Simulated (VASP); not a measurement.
# As (Fm-3m) in VASP: single point with PBE

Aim: the single point of As with PBE.

Program: VASP 6.6.1. These are calculated values, not measurements. Logs are shortened: lines on timing, memory, paths and dates and some standing lists are left out, and cuts for length are marked.

## Step 1: The cell of the first run

It takes space group Fm-3m (No. 225, cubic). Conventional cell: a = 4.260 Å, b = 4.260 Å, c = 4.260 Å, α = 90.00°, β = 90.00°, γ = 90.00°. As (site symmetry m-3m) has 12 As at 3.01 Å within 4.0 Å.

This isn't the form of As at room conditions, which is rhombohedral.

## Step 2: Single point, PBE

INCAR reads:

```
PREC = Accurate
ENCUT = 500
EDIFF = 1E-6
ISMEAR = -1
SIGMA = 0.05
LREAL = F
LASPH = T
NELM = 120
ALGO = Normal
ISIF = 2
LWAVE = F
LCHARG = T
GGA = PE
LELF = T
LVHAR = T
NBANDS = 8
GGA_COMPAT = F
```

KPOINTS reads:

```
Automatic mesh
0
Gamma
  15 15 15
```

POSCAR reads:

```
As
1.0
    0.0000000000      2.1301445538      2.1301445538
    2.1301445538      0.0000000000      2.1301445538
    2.1301445538      2.1301445538      0.0000000000
As
1
Direct
    0.0000000000      0.0000000000      0.0000000000
```

Potentials or basis: VASP PAW PBE potentials, release 64 (As).

Launch:

```console
cat potpaw_PBE.64/As/POTCAR > POTCAR
mpirun -np 1 vasp_std > vasp.out
```

OUTCAR:

```text
PREC = Accurate
   ENCUT = 500
   EDIFF = 1E-6
   ISMEAR = -1
   LREAL = F
   LASPH = T
   NELM = 120
   ISIF = 2
   GGA = PE

 ion  position               nearest neighbor table
   1  0.000  0.000  0.000-

  LATTYP: Found a face centered cubic cell.
 ALAT       =     4.2602891076

  Lattice vectors:

 A1 = (   0.0000000000,   2.1301445538,   2.1301445538)
 A2 = (   2.1301445538,   0.0000000000,   2.1301445538)
 A3 = (   2.1301445538,   2.1301445538,   0.0000000000)

Analysis of symmetry for initial positions (statically):
=====================================================================
 Subroutine PRICEL returns:
 Original cell was already a primitive cell.

 Routine SETGRP: Setting up the symmetry group for a
 face centered cubic supercell.

 Subroutine GETGRP returns: Found 48 space group operations
 (whereof 48 operations were pure point group operations)
 out of a pool of 48 trial point group operations.

The static configuration has the point symmetry O_h .

Analysis of symmetry for dynamics (positions and initial velocities):
=====================================================================
 Subroutine PRICEL returns:
 Original cell was already a primitive cell.

 Routine SETGRP: Setting up the symmetry group for a
 face centered cubic supercell.

 Subroutine GETGRP returns: Found 48 space group operations
 (whereof 48 operations were pure point group operations)
 out of a pool of 48 trial point group operations.

The dynamic configuration has the point symmetry O_h .

 Subroutine INISYM returns: Found 48 space group operations
 (whereof 48 operations are pure point group operations),
 and found     1 'primitive' translations

----------------------------------------------------------------------------------------

                                     Primitive cell

  volume of cell :      19.3311

  direct lattice vectors                    reciprocal lattice vectors
     0.000000000  2.130144554  2.130144554    -0.234725854  0.234725854  0.234725854
     2.130144554  0.000000000  2.130144554     0.234725854 -0.234725854  0.234725854
     2.130144554  2.130144554  0.000000000     0.234725854  0.234725854 -0.234725854

  length of vectors
     3.012479318  3.012479318  3.012479318     0.406557105  0.406557105  0.406557105

  position of ions in fractional coordinates (direct lattice)
     0.000000000  0.000000000  0.000000000

  ion indices of the primitive-cell ions
   primitive index   ion index
                 1           1

----------------------------------------------------------------------------------------

 KPOINTS: Automatic mesh

Automatic generation of k-mesh.
 Grid dimensions read from file:
 generate k-points for:   15   15   15

 Generating k-lattice:

  Cartesian coordinates                     Fractional coordinates (reciprocal lattice)
    -0.015648390  0.015648390  0.015648390     0.066666667  0.000000000  0.000000000
     0.015648390 -0.015648390  0.015648390     0.000000000  0.066666667  0.000000000
     0.015648390  0.015648390 -0.015648390     0.000000000  0.000000000  0.066666667

  Length of vectors
     0.027103807  0.027103807  0.027103807

  Shift w.r.t. Gamma in fractional coordinates (k-lattice)
     0.000000000  0.000000000  0.000000000

 Subroutine IBZKPT returns following result:
 ===========================================

 Found    120 irreducible k-points:

 Following reciprocal coordinates:
            Coordinates               Weight
  0.000000  0.000000  0.000000      1.000000
  0.066667  0.000000  0.000000      8.000000
  0.133333  0.000000  0.000000      8.000000
  0.200000  0.000000  0.000000      8.000000
  0.266667  0.000000  0.000000      8.000000
  0.333333  0.000000  0.000000      8.000000
[... 16 lines left out ...]
  0.133333  0.133333  0.000000      6.000000
  0.200000  0.133333  0.000000     24.000000
 [... further k-points ...]
   k-points           NKPTS =    120   k-points in BZ     NKDIM =    120   number of bands    NBANDS=      8
   number of dos      NEDOS =    301   number of ions     NIONS =      1
   total plane-waves  NPLWV =  13824
   dimension x,y,z NGX =    24 NGY =   24 NGZ =   24
   dimension x,y,z NGXF=    48 NGYF=   48 NGZF=   48
   ions per type =               1
   NGX,Y,Z   is equivalent  to a cutoff of  13.24, 13.24, 13.24 a.u.
   NGXF,Y,Z  is equivalent  to a cutoff of  26.49, 26.49, 26.49 a.u.
 SYSTEM =  unknown system
   PREC   = accura    normal or accurate (medium, high low for compatibility)
   ISTART =      0    job   : 0-new  1-cont  2-samecut
   ICHARG =      2    charge: 1-file 2-atom 10-const
   ISPIN  =      1    spin polarized calculation?
   LNONCOLLINEAR =      F non collinear calculations
   LSORBIT =      F    spin-orbit coupling
   LASPH  =      T    aspherical Exc in radial PAW
   ENCUT  =  500.0 eV  36.75 Ry    6.06 a.u.   5.49  5.49  5.49*2*pi/ulx,y,z
   NELM   =    120;   NELMIN=  2; NELMDL= -5     # of ELM steps
   EDIFF  = 0.1E-05   stopping-criterion for ELM
   LREAL  =      F    real-space projection
   EDIFFG = 0.1E-04   stopping-criterion for IOM
   NSW    =      0    number of steps for IOM
   IBRION =     -1    ionic relax: 0-MD 1-quasi-New 2-CG
   NFREE  =      0    steps in history (QN), initial steepest desc. (CG)
   ISIF   =      2    stress and relaxation
   ISYM   =      2    0-nonsym 1-usesym 2-fastsym
   POTIM  = 0.5000    time-step for ionic-motion
   TEBEG  =    0.0;   TEEND  =   0.0 temperature during run
   PSTRESS=    0.0 pullay stress
   NELECT =       5.0000    total number of electrons
   NUPDOWN=      -1.0000    fix difference up-down
   EMIN   =  10.00;   EMAX   =-10.00  energy-range for DOS
   EFERMI =   0.00;   METHOD = LEGACY
   ISMEAR =    -1;   SIGMA  =   0.05  broadening in eV -4-tet -1-fermi 0-gaus
   EFERMI_NEDOS =   21; number of points for ismear=-14 and -15
   IALGO  =     38    algorithm
   IMIX   =      4    mixing-type and parameters
     AMIX     =   0.40;   BMIX     =  1.00
     AMIX_MAG =   1.60;   BMIX_MAG =  1.00
  volume/ion in A,a.u.               =      19.33       130.45
  Fermi-wavevector in a.u.,A,eV,Ry     =   1.043068  1.971112 14.803001  1.087990
  Thomas-Fermi vector in A             =   2.177760
   LORBIT       =      0    0 simple, 1 ext, 2 COOP (PROOUT), +10 PAW based schemes
   GGA     = PE    functional components
   LHFCALC =     F    Hartree Fock is set to
   AEXX    =    0.0000 exact exchange contribution
   IVDW    =     0    specifies the selected vdW correction
   LEPSILON=     F    determine dielectric tensor
   LRPA    =     F    only Hartree local field effects (RPA)
 non-spin polarized calculation
  energy-cutoff  :      500.00
  volume of cell :       19.33
 maximum number of plane-waves:       531
 NGX is ok and might be reduce to    24

 number of electron       5.0000001 magnetization

 Free energy of the ion-electron system (eV)
  ---------------------------------------------------
  ext. energy  EPLUGINS =         0.00000000
  ---------------------------------------------------
  free energy    TOTEN  =        -4.13531446 eV

  energy without entropy =       -4.13115375  energy(sigma->0) =       -4.13323410

 E-fermi :   6.4246     XC(G=0): -10.7108

 val. band max:        6.4205693170   @ k =  -0.4667   0.4667   0.0667
 cond. band min:       6.4595225934   @ k =   0.2667   0.1333   0.0000
 fundamental gap:      0.0389532764
 Fermi energy:         6.4246154360

 k-point     1 :       0.0000    0.0000    0.0000
  band No.  band energies     occupation
      1      -8.6396      2.00000
      2      12.0188      0.00000
      3      12.0188      0.00000
      4      12.0188      0.00000
      5      18.6735      0.00000
      6      18.6735      0.00000
      7      18.6735      0.00000
      8      20.2123      0.00000

 k-point     2 :       0.0667    0.0000    0.0000
  band No.  band energies     occupation
      1      -8.5367      2.00000
      2      11.1663      0.00000
      3      11.9030      0.00000
      4      11.9030      0.00000
      5      18.1992      0.00000
      6      18.8965      0.00000
      7      18.8965      0.00000
      8      20.6803      0.00000

 k-point     3 :       0.1333    0.0000    0.0000
  band No.  band energies     occupation
      1      -8.2292      2.00000
      2       9.2584      0.00000
      3      11.6114      0.00000
      4      11.6114      0.00000
      5      17.4924      0.00000
      6      19.3995      0.00000
      7      19.3995      0.00000
      8      21.7565      0.00000

 k-point     4 :       0.2000    0.0000    0.0000
  band No.  band energies     occupation
      1      -7.7217      2.00000
      2       7.0502      0.00001
      3      11.2524      0.00000
      4      11.2524      0.00000
      5      16.9158      0.00000
      6      19.5756      0.00000
      7      19.5756      0.00000
      8      22.5246      0.00000

 k-point     5 :       0.2667    0.0000    0.0000
  band No.  band energies     occupation
      1      -7.0252      2.00000
      2       4.8600      2.00000
      3      10.9110      0.00000
      4      10.9110      0.00000
      5      16.4994      0.00000
      6      19.0647      0.00000
      7      19.0647      0.00000
      8      21.8314      0.00000
[... 177 lines left out ...]
 k-point    22 :      -0.0667    0.0667    0.0000
  band No.  band energies     occupation
      1      -8.3655      2.00000
      2      10.3419      0.00000
      3      11.0695      0.00000
      4      12.0133      0.00000
      5      17.8863      0.00000
      6      18.9367      0.00000
      7      19.3294      0.00000
      8      21.3292      0.00000

 k-point    23 :       0.1333    0.1333    0.0000
  band No.  band energies     occupation
      1      -8.0919      2.00000
      2      10.1690      0.00000
      3      10.5724      0.00000
      4      10.5724      0.00000
      5      16.1217      0.00000
      6      19.2322      0.00000
      7      20.8151      0.00000
      8      20.8151      0.00000

 k-point    24 :       0.2000    0.1333    0.0000
  band No.  band energies     occupation
      1      -7.7184      2.00000
      2       8.5149      0.00000
      3      10.0616      0.00000
      4      10.4189      0.00000
      5      15.8236      0.00000
      6      18.0994      0.00000
      7      21.0648      0.00000
      8      21.5678      0.00000

 [... further k-points ...]
[... 5 lines left out ...]
  --------------------------------------------------------------------------------------
  -------------------------------------------------------------------------------------
  Total        0.0026745      0.0026745      0.0026745     -0.0000000     -0.0000000      0.0000000
  in kB        0.2216618      0.2216618      0.2216618     -0.0000000     -0.0000000      0.0000000
  external PRESSURE =       0.2216618 kB  Pullay stress =       0.0000000 kB

 VOLUME and BASIS-vectors are now :
 -----------------------------------------------------------------------------
  energy-cutoff  :      500.00
  volume of cell :       19.33
      direct lattice vectors                 reciprocal lattice vectors
     0.000000000  2.130144554  2.130144554    -0.234725854  0.234725854  0.234725854
     2.130144554  0.000000000  2.130144554     0.234725854 -0.234725854  0.234725854
     2.130144554  2.130144554  0.000000000     0.234725854  0.234725854 -0.234725854

 POSITION                                       TOTAL-FORCE (eV/Angst)
 -----------------------------------------------------------------------------------
      0.00000      0.00000      0.00000        -0.000000     -0.000000     -0.000000
 -----------------------------------------------------------------------------------
    total drift:                                0.000000      0.000000     -0.000000

  FREE ENERGIE OF THE ION-ELECTRON SYSTEM (eV)
  ---------------------------------------------------
  free  energy   TOTEN  =        -4.1353144583 eV

  energy  without entropy=       -4.1311537453  energy(sigma->0) =       -4.13323410
```

Wall time 9.2 s (1 thread of Intel Xeon 8481C, shared host); peak memory 0.14 GiB.

Results:

| Item | Value |
| --- | --- |
| Free energy | -4.1353 eV |
| Pressure | 0.0 GPa |
| Band gap on the k mesh | zero (an odd number of electrons rules out a gap without spin polarisation) |

Caveat: an odd number of electrons without spin polarisation forces a metal; a magnetic or distorted state may lie lower.

The gap in the log of VASP goes by the Fermi energy; the results here count the filled bands.